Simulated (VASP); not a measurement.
# Na: relaxation of cell and atoms with r2SCAN

Na:

```
Na
1.0
    -2.11184    2.11184    2.11184
     2.11184   -2.11184    2.11184
     2.11184    2.11184   -2.11184
Na
1
Cartesian
  0.0000 0.0000 0.0000
```

```yaml
Program: VASP 6.6.1
Task: relaxation of cell and atoms
Functional: r2SCAN
Potentials_or_basis: VASP PAW PBE potentials, release 64 (Na_pv)
Cutoff: 550 eV
k_mesh: 18 × 18 × 18
Occupations: fermi-dirac, width 0.1 eV
Spin: no spin polarisation
Target_pressure: 4 GPa
Dipole_correction: no
Further_INCAR_settings: ALGO = Normal; EDIFF = 1e-07; IBRION = 2; EDIFFG = -0.002; NSW = 100; ISIF = 3
```

The relaxed volume is 27.81 Å³/atom, the relaxed cell is a = 3.306 Å, b = 3.306 Å, c = 3.306 Å, α = 109.47°, β = 109.47°, γ = 109.47° and the space group after relaxing (to 0.1 Å) is Im-3m (No. 229). The energy change on relaxing (the run minimises the enthalpy) is +93.6 meV/atom, the ionic steps are 8 and the pressure after relaxing is 4.0 GPa. The band gap on the k mesh is zero (an odd number of electrons rules out a gap without spin polarisation).

Step by step:
```csv
step,energy change (eV),largest force (eV/Å),pressure (GPa),volume (Å³)
1,0.0000,0.0000,0.09,37.67
2,0.0164,0.0000,1.24,32.88
3,0.0604,0.0000,2.86,29.41
4,0.2693,0.0000,8.98,23.22
5,0.0906,0.0000,3.91,27.93
6,0.0949,0.0000,4.04,27.76
7,0.0941,0.0000,4.01,27.79
8,0.0936,0.0000,4.00,27.81
```

Final structure:
```xyz
1
Lattice="-1.9086 1.9086 1.9086 1.9086 -1.9086 1.9086 1.9086 1.9086 -1.9086" Properties=species:S:1:pos:R:3 pbc="T T T"
Na    0.0000    0.0000    0.0000
```

Levels at points of the mesh, in eV from the Fermi level:
| k point | band 1 | band 2 | band 3 | band 4 | band 5 | band 6 | band 7 |
| --- | --- | --- | --- | --- | --- | --- | --- |
| (0.00, 0.00, 0.00) | -25.84 | -25.84 | -25.84 | -4.16 | 14.40 | 14.40 | 14.40 |
| (0.50, 0.00, 0.00) | -25.94 | -25.87 | -25.84 | 0.82 | 1.74 | 9.89 | 11.86 |
| (0.50, 0.50, 0.50) | -25.91 | -25.91 | -25.91 | 5.11 | 5.11 | 6.46 | 6.46 |

Wall time 31 min on 1 thread of Oxide Virtual Turin-like Processor, with other jobs on the host, peak memory 0.16 GiB.

Caveat: the cell is relaxed towards a set pressure, so the run minimises the enthalpy, not the energy; the volume moved by over 15 % at a fixed basis, so the end points are rough; the PAW data sets were made with another functional, which shifts forces and pressure a little.
